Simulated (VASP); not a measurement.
Here is a VASP 6.6.1 calculation.

File INCAR:

```
  PREC = Accurate
  ENCUT = 400
  EDIFF = 1E-6
  ISMEAR = 0
  SIGMA = 0.1
  LREAL = False
  LASPH = True
  NELM = 120
  ALGO = Normal
  ISIF = 2
  LWAVE = False
  LCHARG = True
  LDIPOL = True
  IDIPOL = 3
  DIPOL = 0.5 0.5 0.407
  GGA = PE
  IVDW = 12
  LELF = True
  LVHAR = True
  LVACPOTAV = True
  NBANDS = 31
  GGA_COMPAT = False
  NELMDL = -8
```

KPOINTS

```
regular mesh
0
Gamma
  9 9 1
```

POSCAR

```
HfTe2
1.0
    3.9048264676      0.0000000000      0.0000000000
   -1.9524132338      3.3816789183      0.0000000000
    0.0000000000      0.0000000000     24.6799808171
Hf Te
2 4
Direct
    0.0000000000      0.0000000000      0.2550648338
    0.0000000000      0.0000000000      0.5597648440
    0.3333333333      0.6666666667      0.3277956522
    0.6666666667      0.3333333333      0.1823340153
    0.3333333333      0.6666666667      0.6324956625
    0.6666666667      0.3333333333      0.4870340256
```

Potentials or basis: VASP PAW PBE potentials, release 64 (Hf_pv, Te).

Run with:

```bash
$ cat potpaw_PBE.64/Hf_pv/POTCAR potpaw_PBE.64/Te/POTCAR > POTCAR
$ mpirun -np 1 vasp_std > vasp.out
```

What does it give for the dispersion energy per atom?

-0.348 eV.

What does it give for the band gap on the k mesh?

Zero (bands 22 and 23 overlap by 0.59 eV).

Forces in eV/Å, atoms in the order of the input:
```
Hf   0.000  0.000  0.057
Hf   0.000  0.000 -0.057
Te   0.000  0.000  0.068
Te   0.000  0.000  0.045
Te   0.000  0.000 -0.045
Te   0.000  0.000 -0.068
```

Caveat: spin-orbit coupling is left out, which moves the levels of the heavy elements.

Timing: the PBE+D3(BJ) single point behind this (6 atoms in its input) took 4.8 min on one MPI rank of Intel Xeon 8481C. The host was shared, so the time is rough.
